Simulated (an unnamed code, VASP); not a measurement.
**One calculation of TiO2, two programs**

File INCAR:

```
SYSTEM = TiO2
PREC     = Accurate       ! precision mode
ENCUT    = 520            ! plane-wave cutoff, eV
EDIFF    = 1E-7           ! SCF threshold, eV
ISMEAR   = 0              ! smearing method
SIGMA    = 0.05           ! smearing width, eV
LREAL    = .FALSE.        ! projectors in reciprocal space
LASPH    = .TRUE.         ! aspherical terms in the spheres
NELM     = 150            ! most SCF steps
ALGO     = Normal         ! electronic algorithm
ISIF     = 2              ! what is computed and relaxed
LWAVE    = .FALSE.        ! write WAVECAR
LCHARG   = .FALSE.        ! write CHGCAR
LMAXMIX  = 4              ! l up to which the mixer works
LDAU     = .TRUE.         ! DFT+U
LDAUTYPE = 2            
LDAUL    = 2 -1           ! shell
LDAUU    = 4 0            ! U, eV
LDAUJ    = 0 0          
LDAUPRINT= 1            
GGA      = PE             ! functional
NBANDS   = 33             ! bands
```

The input KPOINTS:

```
regular mesh
0
G
  8 8 8
  0 0 0
```

File POSCAR:

```
TiO2
1.0
   -2.0041000000      2.0041000000      4.8899050332
    2.0041000000     -2.0041000000      4.8899050332
    2.0041000000      2.0041000000     -4.8899050332
Ti O
2 4
Direct
    0.0000000000      0.0000000000      0.0000000000
    0.7500000000      0.2500000000      0.5000000000
    0.2052277854      0.2052277854      0.0000000000
    0.9552277854      0.4552277854      0.5000000000
    0.5447722146      0.0447722146      0.5000000000
    0.7947722146      0.7947722146      0.0000000000
```

Input for the unnamed code:

```yaml
crystal:
  lattice:
    - [-2.0041, 2.0041, 4.8899050332]
    - [2.0041, -2.0041, 4.8899050332]
    - [2.0041, 2.0041, -4.8899050332]
  atoms:
    - { symbol: Ti, position: [0.0, 0.0, 0.0] }
    - { symbol: Ti, position: [0.75, 0.25, 0.5] }
    - { symbol: O, position: [0.2052277854, 0.2052277854, 0.0] }
    - { symbol: O, position: [0.9552277854, 0.4552277854, 0.5] }
    - { symbol: O, position: [0.5447722146, 0.0447722146, 0.5] }
    - { symbol: O, position: [0.7947722146, 0.7947722146, 0.0] }
basis:
  ecutwfc: 520.0
kpoints:
  mp_grid: { grid: [8, 8, 8] }
hamiltonian:
  xc: pbe
  pseudopotentials: { kind: paw, paw: { folder: soft_1 } }
  hubbard: { sites: [{ species: Ti, l: d, u_eff: 4.0 }] }
scf:
  occupations: { method: gaussian, width: 0.05 }
output:
  forces: true
  stress: true
  eigenvalues: true
```

Alike in both runs: task single point; functional PBE; k mesh 8 × 8 × 8; occupations gaussian, width 0.05 eV; no spin polarisation; Hubbard terms Ti d U = 4.0 eV.

|  | VASP | unnamed code |
| --- | --- | --- |
| version | VASP 6.6.1 | unnamed code |
| potentials or method | VASP PAW PBE potentials, release 64 (Ti_sv, O) | scalar-relativistic, plane waves, PAW |
| plane-wave cutoff (eV) | 520 | 520 |
| valence electrons in the cell | 48 | 48 |

VASP gave:

```
gap on the k mesh at the Fermi level (eV)                     : 2.41
least direct gap on the mesh (eV)                             : 2.64
pressure (GPa)                                                : -12.1
traceless stress, the component that is largest in VASP (GPa) : 4.20
rms of the force components (eV/Å)                            : 0.022
```

Q: Which values does the unnamed code return?

A: gap on the k mesh at the Fermi level (eV): 2.40; least direct gap on the mesh (eV): 2.63; pressure (GPa): -14.9; traceless stress, the component that is largest in VASP (GPa): 3.88; rms of the force components (eV/Å): 0.068.

The programs project onto different local orbitals, so the same U acts differently, and such runs can settle in different states. Atom by atom the forces differ by 0.090 eV/Å (rms over components).

Time and hardware:

- unnamed code: 12 s of wall time on 2 threads of an Arm Neoverse V1, started by `dft run input.yaml --threads 2 --pin off --max-ram 4096MiB --backend cpu --events-out ev --progress --plain --runs-dir out`.

Each run was timed once on a shared host, so it is rough. A run may also have computed things that aren't shown. The unnamed code was a development build.
